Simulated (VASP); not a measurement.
# Be in VASP: further runs, part 2 of 2

VASP 6.6.1. The steps go on from the part before.

**4. Single point, PBE0, collinear spin, zero start**

POSCAR

```
Be
1.0
   14.0000000000      0.0000000000      0.0000000000
    0.0000000000     14.4000000000      0.0000000000
    0.0000000000      0.0000000000     14.8000000000
Be
1
Direct
    0.5000000000      0.5000000000      0.5000000000
```

INCAR.step1

```
SYSTEM = Be
PREC = Accurate
ENCUT = 520
EDIFF = 1E-5
ISMEAR = -1
SIGMA = 0.01
LREAL = .FALSE.
LASPH = .TRUE.
NELM = 150
ALGO = Normal
ISIF = 2
LWAVE = .TRUE.
LCHARG = .FALSE.
ISPIN = 2
MAGMOM = 0.01
LORBIT = 11
NBANDS = 11
GGA = PE
ISYM = 0
```

INCAR.step2

```
SYSTEM = Be
PREC = Accurate
ENCUT = 520
EDIFF = 1E-6
ISMEAR = -1
SIGMA = 0.01
LREAL = .FALSE.
LASPH = .TRUE.
NELM = 150
ALGO = Normal
ISIF = 2
LWAVE = .FALSE.
LCHARG = .FALSE.
ISPIN = 2
MAGMOM = 0.01
LORBIT = 11
GGA = PE
LHFCALC = .TRUE.
AEXX = 0.25
PRECFOCK = Normal
NBANDS = 11
ISTART = 1
ISYM = 0
```

KPOINTS

```
regular mesh
0
G
  1 1 1
  0 0 0
```

Potentials or basis: VASP PAW PBE potentials, release 64 (Be).

On the command line:

```console
$ cat potpaw_PBE.64/Be/POTCAR > POTCAR
$ cp INCAR.step1 INCAR
$ mpirun -np 1 vasp_gam > vasp.out
$ cp INCAR.step2 INCAR
$ mpirun -np 1 vasp_gam > vasp.out
```

OUTCAR:

```text
SYSTEM = Be
   PREC = Accurate
   ENCUT = 520
   EDIFF = 1E-6
   ISMEAR = -1
   LREAL = .FALSE.
   LASPH = .TRUE.
   NELM = 150
   ISIF = 2
   ISPIN = 2
   LORBIT = 11
   GGA = PE
   LHFCALC = .TRUE.
   AEXX = 0.25
   PRECFOCK = Normal
   ISTART = 1
   ISYM = 0

 ion  position               nearest neighbor table
   1  0.500  0.500  0.500-

IMPORTANT INFORMATION: All symmetrisations will be switched off!
NOSYMM: (Re-)initialisation of all symmetry stuff for point group C_1.

----------------------------------------------------------------------------------------

                                     Primitive cell

  volume of cell :    2983.6800

  direct lattice vectors                    reciprocal lattice vectors
    14.000000000  0.000000000  0.000000000     0.071428571  0.000000000  0.000000000
     0.000000000 14.400000000  0.000000000     0.000000000  0.069444444  0.000000000
     0.000000000  0.000000000 14.800000000     0.000000000  0.000000000  0.067567568

  length of vectors
    14.000000000 14.400000000 14.800000000     0.071428571  0.069444444  0.067567568

  position of ions in fractional coordinates (direct lattice)
     0.500000000  0.500000000  0.500000000

  ion indices of the primitive-cell ions
   primitive index   ion index
                 1           1

----------------------------------------------------------------------------------------

 KPOINTS: regular mesh

Automatic generation of k-mesh.
 Grid dimensions read from file:
 generate k-points for:    1    1    1

 Generating k-lattice:

  Cartesian coordinates                     Fractional coordinates (reciprocal lattice)
     0.071428571  0.000000000  0.000000000     1.000000000  0.000000000  0.000000000
     0.000000000  0.069444444  0.000000000     0.000000000  1.000000000  0.000000000
     0.000000000  0.000000000  0.067567568     0.000000000  0.000000000  1.000000000

  Length of vectors
     0.071428571  0.069444444  0.067567568

  Shift w.r.t. Gamma in fractional coordinates (k-lattice)
     0.000000000  0.000000000  0.000000000

 Subroutine IBZKPT returns following result:
 ===========================================

 Found      1 irreducible k-points:

 Following reciprocal coordinates:
            Coordinates               Weight
  0.000000  0.000000  0.000000      1.000000
   k-points           NKPTS =      1   k-points in BZ     NKDIM =      1   number of bands    NBANDS=     11
   number of dos      NEDOS =    301   number of ions     NIONS =      1
   total plane-waves  NPLWV = ******
   dimension x,y,z NGX =   108 NGY =  108 NGZ =  112
   dimension x,y,z NGXF=   216 NGYF=  216 NGZF=  224
   ions per type =               1
   NGX,Y,Z   is equivalent  to a cutoff of  12.82, 12.47, 12.58 a.u.
   NGXF,Y,Z  is equivalent  to a cutoff of  25.65, 24.94, 25.16 a.u.
 SYSTEM =  Be
   PREC   = accura    normal or accurate (medium, high low for compatibility)
   ISTART =      1    job   : 0-new  1-cont  2-samecut
   ICHARG =      0    charge: 1-file 2-atom 10-const
   ISPIN  =      2    spin polarized calculation?
   LNONCOLLINEAR =      F non collinear calculations
   LSORBIT =      F    spin-orbit coupling
   LASPH  =      T    aspherical Exc in radial PAW
   ENCUT  =  520.0 eV  38.22 Ry    6.18 a.u.  26.03 26.77 27.52*2*pi/ulx,y,z
   NELM   =    150;   NELMIN=  2; NELMDL=  0     # of ELM steps
   EDIFF  = 0.1E-05   stopping-criterion for ELM
   LREAL  =      F    real-space projection
   EDIFFG = 0.1E-04   stopping-criterion for IOM
   NSW    =      0    number of steps for IOM
   IBRION =     -1    ionic relax: 0-MD 1-quasi-New 2-CG
   NFREE  =      0    steps in history (QN), initial steepest desc. (CG)
   ISIF   =      2    stress and relaxation
   ISYM   =      0    0-nonsym 1-usesym 2-fastsym
   POTIM  = 0.5000    time-step for ionic-motion
   TEBEG  =    0.0;   TEEND  =   0.0 temperature during run
   PSTRESS=    0.0 pullay stress
   NELECT =       2.0000    total number of electrons
   NUPDOWN=      -1.0000    fix difference up-down
   EMIN   =  10.00;   EMAX   =-10.00  energy-range for DOS
   EFERMI =   0.00;   METHOD = LEGACY
   ISMEAR =    -1;   SIGMA  =   0.01  broadening in eV -4-tet -1-fermi 0-gaus
   EFERMI_NEDOS =   21; number of points for ismear=-14 and -15
   IALGO  =     38    algorithm
   IMIX   =      1    mixing-type and parameters
     AMIX     =   0.40;   BMIX     =  1.00
     AMIX_MAG =   1.60;   BMIX_MAG =  1.00
  volume/ion in A,a.u.               =    2983.68     20134.87
  Fermi-wavevector in a.u.,A,eV,Ry     =   0.143274  0.270749  0.279293  0.020527
  Thomas-Fermi vector in A             =   0.807119
   LORBIT       =     11    0 simple, 1 ext, 2 COOP (PROOUT), +10 PAW based schemes
   GGA     = PE    functional components
   LHFCALC =     T    Hartree Fock is set to
   PRECFOCK=normal    Normal, Fast or Accurate (Low or Medium for compatibility)
   ENCUT4O =  -1.0   cutoff for four orbital integrals eV
   NKREDX  =     1    reduce k-point grid by
   NKREDY  =     1    reduce k-point grid by
   NKREDZ  =     1    reduce k-point grid by
   AEXX    =    0.2500 exact exchange contribution
   HFSCREEN=    0.0000 screening length (either q_TF or 0.3 A-1)
   HFSCREENC=   0.0000 screening length for correlation (either q_TF or 0.3 A-1)
   ENCUTFOCK=  -1.0 apply spherical cutoff to Coloumb kernel
   IVDW    =     0    specifies the selected vdW correction
   LEPSILON=     F    determine dielectric tensor
   LRPA    =     F    only Hartree local field effects (RPA)
 spin polarized calculation
  energy-cutoff  :      520.00
  volume of cell :     2983.68
 maximum number of plane-waves:     40220
 NGX is ok and might be reduce to   108

 number of electron       2.0000000 magnetization      -0.0000000

 number of electron       2.0000000 magnetization       0.0000000

 Free energy of the ion-electron system (eV)
  ---------------------------------------------------
  ext. energy  EPLUGINS =         0.00000000
  ---------------------------------------------------
  free energy    TOTEN  =        -0.19239602 eV

  energy without entropy =       -0.19239602  energy(sigma->0) =       -0.19239602

 E-fermi :  -6.2175     XC(G=0):  -0.2428

 val. band max:       -6.4658344847   @ k =   0.0000   0.0000   0.0000
 cond. band min:      -1.1804926260   @ k =   0.0000   0.0000   0.0000
 fundamental gap:      5.2853418587
 Fermi energy:        -6.2174812248

 spin component 1

 k-point     1 :       0.0000    0.0000    0.0000
  band No.  band energies     occupation
      1      -6.4658      1.00000
      2      -1.1805      0.00000
      3      -1.1797      0.00000
      4      -1.1787      0.00000
      5      -0.0616      0.00000
      6       0.6261      0.00000
      7       0.6635      0.00000
      8       0.6860      0.00000
      9       0.7245      0.00000
     10       0.7340      0.00000
     11       0.7664      0.00000
 Fermi energy:        -6.2174812248

 spin component 2

 k-point     1 :       0.0000    0.0000    0.0000
  band No.  band energies     occupation
      1      -6.4658      1.00000
      2      -1.1805      0.00000
      3      -1.1796      0.00000
      4      -1.1787      0.00000
      5      -0.0629      0.00000
      6       0.6248      0.00000
      7       0.6620      0.00000
      8       0.6846      0.00000
      9       0.7232      0.00000
     10       0.7321      0.00000
     11       0.7651      0.00000

------------------------ aborting loop because EDIFF is reached ----------------------------------------

  FORCE on cell =-STRESS in cart. coord.  units (eV):
  Direction    XX          YY          ZZ          XY          YZ          ZX
  --------------------------------------------------------------------------------------
  -------------------------------------------------------------------------------------
  Total       -0.0139426     -0.0138834     -0.0138775     -0.0000000     -0.0000000     -0.0000000
  in kB       -0.0074869     -0.0074551     -0.0074519     -0.0000000     -0.0000000     -0.0000000
  external PRESSURE =      -0.0074647 kB  Pullay stress =       0.0000000 kB

 VOLUME and BASIS-vectors are now :
 -----------------------------------------------------------------------------
  energy-cutoff  :      520.00
  volume of cell :     2983.68
      direct lattice vectors                 reciprocal lattice vectors
    14.000000000  0.000000000  0.000000000     0.071428571  0.000000000  0.000000000
     0.000000000 14.400000000  0.000000000     0.000000000  0.069444444  0.000000000
     0.000000000  0.000000000 14.800000000     0.000000000  0.000000000  0.067567568

 POSITION                                       TOTAL-FORCE (eV/Angst)
 -----------------------------------------------------------------------------------
      7.00000      7.20000      7.40000         0.000000      0.000000     -0.000000
 -----------------------------------------------------------------------------------
    total drift:                                0.000000      0.000000     -0.000000

  FREE ENERGIE OF THE ION-ELECTRON SYSTEM (eV)
  ---------------------------------------------------
  free  energy   TOTEN  =        -0.1923960165 eV

  energy  without entropy=       -0.1923960165  energy(sigma->0) =       -0.19239602

 total charge

# of ion       s       p       d       tot
------------------------------------------
    1        0.672   0.000   0.000   0.672

 magnetization (x)

# of ion       s       p       d       tot
------------------------------------------
    1        0.000  -0.000   0.000   0.000
```

It took 3.1 min on 1 thread of AMD EPYC 9R45 (Zen 5), shared host; peak memory 2.7 GiB.

What came out:

```yaml
Free_energy: -0.1924 eV
Pressure: 0.0 GPa
Band_gap_on_the_k_mesh: 5.29 eV
Net_moment: 0.00 μB per cell
Valence_electrons_inside_the_program's_atomic_spheres: Be 0.67
```

Caveat: the PAW data sets were made with another functional, which shifts forces and pressure a little.

**5. The runs side by side**

| level | grid for exact exchange (PRECFOCK) | share of exact exchange | screening parameter | gap on the mesh (eV) | pressure (GPa) | moment (μB) |
| --- | --- | --- | --- | --- | --- | --- |
| PBE | - | - | - | 3.59 | 0.0 | 0.00 |
| HSE06 | Normal | 0.25 | 0.2079 1/Å | 4.51 | 0.0 | 0.00 |
| PBE0 | Normal | 0.25 | - | 5.29 | 0.0 | 0.00 |

Alike in all rows: task single point; potentials or basis VASP PAW PBE potentials, release 64 (Be); spin collinear, zero start; cell as given; k mesh 1 × 1 × 1; cutoff (eV) 520; smearing fermi-dirac 0.01 eV.

On the cell as given the gap runs from 3.59 eV (PBE) to 5.29 eV (PBE0).

Caveats: the PAW data sets were made with another functional, which shifts forces and pressure a little (at least some runs).

Absolute energies hang on the potentials; compare differences alone.
